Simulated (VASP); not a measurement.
A run of VASP 6.6.1 is set up as follows.

File POSCAR:

```
ZrB2
1.0
    3.1479420755      0.0000000000      0.0000000000
   -1.5739710377      2.7261978070      0.0000000000
    0.0000000000      0.0000000000      3.5224156310
Zr B
1 2
Direct
    0.0000000000      0.0000000000      0.0000000000
    0.3333333333      0.6666666667      0.5000000000
    0.6666666667      0.3333333333      0.5000000000
```

File INCAR.step1:

```
SYSTEM = ZrB2
PREC = Accurate
ENCUT = 600
ISMEAR = 0
SIGMA = 0.05
LREAL = .FALSE.
LASPH = .TRUE.
NELM = 60
GGA = PE
ALGO = Normal
EDIFF = 1E-4
LWAVE = .TRUE.
LCHARG = .FALSE.
```

INCAR.step2

```
SYSTEM = ZrB2
PREC = Accurate
ENCUT = 600
EDIFF = 1E-7
ISMEAR = 0
SIGMA = 0.05
LREAL = .FALSE.
LASPH = .TRUE.
NELM = 60
ALGO = Normal
ISIF = 4
LWAVE = .FALSE.
LCHARG = .FALSE.
METAGGA = R2SCAN
LMIXTAU = .TRUE.
IBRION = 2
NSW = 60
EDIFFG = -0.01
ISTART = 1
```

KPOINTS

```
Automatic mesh
0
G
  8 8 8
  0 0 0
```

Potentials or basis: VASP PAW PBE potentials, release 64 (Zr_sv, B).

Command:

```console
$ cat potpaw_PBE.64/Zr_sv/POTCAR potpaw_PBE.64/B/POTCAR > POTCAR
$ cp INCAR.step1 INCAR
$ mpirun -np 1 vasp_std > vasp.out
$ cp INCAR.step2 INCAR
$ mpirun -np 1 vasp_std > vasp.out
```

Question: Estimate the band gap on the k mesh.

Answer: Zero (bands 9 and 10 overlap by 0.67 eV).

Final structure:
```
CELL_PARAMETERS angstrom
3.14987 0.00000 0.00000
-1.57494 2.72787 0.00000
0.00000 0.00000 3.51810
ATOMIC_POSITIONS crystal
Zr 0.00000 0.00000 0.00000
B 0.33333 0.66667 0.50000
B 0.66667 0.33333 0.50000
```

Time and hardware: the r2SCAN cell relaxation behind this (3 atoms in its input) needed 2.2 min of wall time on one MPI rank of virtual AMD Turin. The host was shared with other jobs.
